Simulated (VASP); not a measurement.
## Sn: single point with PBE+D3(BJ)

Crystal: Sn.

```
CELL_PARAMETERS angstrom
-1.82458 1.82480 2.25419
1.82458 -1.82480 2.25419
1.82458 1.82480 -2.25419
ATOMIC_POSITIONS crystal
Sn 0.00000 0.00000 0.00000
```

```
Program             : VASP 6.6.1
Task                : single point
Functional          : PBE
Dispersion          : D3(BJ)
Potentials or basis : VASP PAW PBE potentials, release 64 (Sn_d)
Cutoff              : 500 eV
k mesh              : 24 × 24 × 24
Occupations         : gaussian, width 0.15 eV
Spin                : no spin polarisation
```

The pressure is -4.7 GPa and the band gap on the k mesh is zero (bands 7 and 8 overlap by 8.77 eV). The dispersion energy per atom is -0.349 eV.

Stress tensor (GPa, compression positive):
```
-4.82  0.00  0.00
 0.00 -4.82  0.00
 0.00  0.00 -4.50
```

Levels at points of the mesh, in eV from the Fermi level:
| k point | band 3 | band 4 | band 5 | band 6 | band 7 | band 8 | band 9 | band 10 | band 11 | band 12 |
| --- | --- | --- | --- | --- | --- | --- | --- | --- | --- | --- |
| (0.00, 0.00, 0.00) | -21.52 | -21.50 | -21.45 | -10.45 | 6.79 | 7.00 | 7.00 | 10.68 | 11.21 | 11.21 |
| (0.50, 0.00, 0.00) | -21.50 | -21.44 | -21.41 | -6.62 | -4.11 | 4.28 | 5.76 | 8.56 | 9.16 | 10.63 |
| (0.00, 0.50, 0.00) | -21.50 | -21.44 | -21.41 | -6.62 | -4.11 | 4.28 | 5.76 | 8.56 | 9.15 | 10.63 |
| (0.50, 0.50, 0.00) | -21.44 | -21.43 | -21.39 | -5.57 | -3.56 | 2.18 | 3.01 | 5.81 | 6.22 | 17.89 |
| (0.50, 0.50, 0.50) | -21.43 | -21.40 | -21.40 | -3.93 | -2.38 | 0.92 | 0.93 | 4.12 | 4.83 | 18.30 |

Wall time 16 min on 1 thread of Oxide Virtual Turin-like Processor, on a shared host, peak memory 0.69 GiB.

Caveat: the cell stands under tension; spin-orbit coupling is left out, which moves the levels of the heavy elements.
